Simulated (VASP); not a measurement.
Wanted: the native input for a VASP 6.6.1 run.

```
Task                   : single point
Functional             : PBE
Dispersion             : D3(BJ)
Potentials or basis    : VASP PAW PBE potentials, release 64 (Ga_d, As)
Cutoff                 : 400 eV
k mesh                 : 9 × 9 × 1
Occupations            : gaussian, width 0.02 eV
Spin                   : no spin polarisation
Dipole correction      : yes
Further INCAR settings : ALGO = Normal; EDIFF = 1e-06; NBANDS = 16; NELMDL = -8
```

The structure of GaAs lies in POSCAR:

```
GaAs
1.0
    3.9670000000      0.0000000000      0.0000000000
   -1.9835000000      3.4355227768      0.0000000000
    0.0000000000      0.0000000000     28.0000000000
Ga As
1 1
Direct
    0.3333333333      0.6666666667      0.5051071429
    0.6666666667      0.3333333333      0.4948928571
```

The input as run:

INCAR

```
ALGO     = Normal         # electronic algorithm
DIPOL    = 0.5 0.5 0.500
EDIFF    = 1E-6           # SCF threshold, eV
ENCUT    = 400            # plane-wave cutoff, eV
GGA      = PE             # functional
GGA_COMPAT= F            
IDIPOL   = 3            
ISIF     = 2              # what is computed and relaxed
ISMEAR   = 0              # smearing method
IVDW     = 12             # dispersion correction
LASPH    = T              # aspherical terms in the spheres
LCHARG   = F              # write CHGCAR
LDIPOL   = T            
LREAL    = F              # projectors in reciprocal space
LWAVE    = F              # write WAVECAR
NBANDS   = 16             # bands
NELM     = 120            # most SCF steps
NELMDL   = -8           
PREC     = Accurate       # precision mode
SIGMA    = 0.02           # smearing width, eV
```

KPOINTS

```
k-points
0
Gamma
  9 9 1
```

Potentials or basis: VASP PAW PBE potentials, release 64 (Ga_d, As).

Command:

```console
$ cat potpaw_PBE.64/Ga_d/POTCAR potpaw_PBE.64/As/POTCAR > POTCAR
$ mpirun -np 1 vasp_std > vasp.out
```

Results of the run:

```
Largest force              : 0.424 eV/Å
Band gap on the k mesh     : 0.89 eV (least direct gap 1.48 eV)
Dispersion energy per atom : -0.138 eV
```

Wall time 110 s on 1 thread of Intel Xeon 8481C (shared host), peak memory 0.4 GiB.
